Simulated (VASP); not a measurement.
Input of a VASP 6.6.1 run:

The input INCAR:

```
SYSTEM = Cs
  ALGO = Normal
  EDIFF = 1E-6
  ENCUT = 400
  GGA = PE
  GGA_COMPAT = .False.
  ISIF = 2
  ISMEAR = 0
  LASPH = .True.
  LCHARG = .False.
  LREAL = .False.
  LWAVE = .False.
  NBANDS = 16
  NELM = 120
  PREC = Accurate
  SIGMA = 0.1
```

File KPOINTS:

```
k-points
0
Gamma
  4 4 4
  0 0 0
```

POSCAR

```
Cs
1.0
    0.0000000000      5.5795440000      5.5795440000
    5.5795440000      0.0000000000      5.5795440000
    5.5795440000      5.5795440000      0.0000000000
Cs
2
Direct
    0.7500000000      0.7500000000      0.7500000000
    0.2500000000      0.2500000000      0.2500000000
```

Potentials or basis: VASP PAW PBE potentials, release 64 (Cs_sv).

Run with:

```sh
$ cat potpaw_PBE.64/Cs_sv/POTCAR > POTCAR
$ mpirun -np 1 vasp_std > vasp.out
```

Q: What does it give for the band gap on the k mesh?

A: Zero (bands 9 and 10 overlap by 0.43 eV).

Q: What does it give for the pressure?

A: -0.3 GPa.

Caveat: spin-orbit coupling is left out, which moves the levels of the heavy elements.

Run time: the PBE single point behind this (2 atoms in its input) took 86 s (wall time) on one MPI rank of Intel Xeon 8259CL. The host was shared with other jobs.
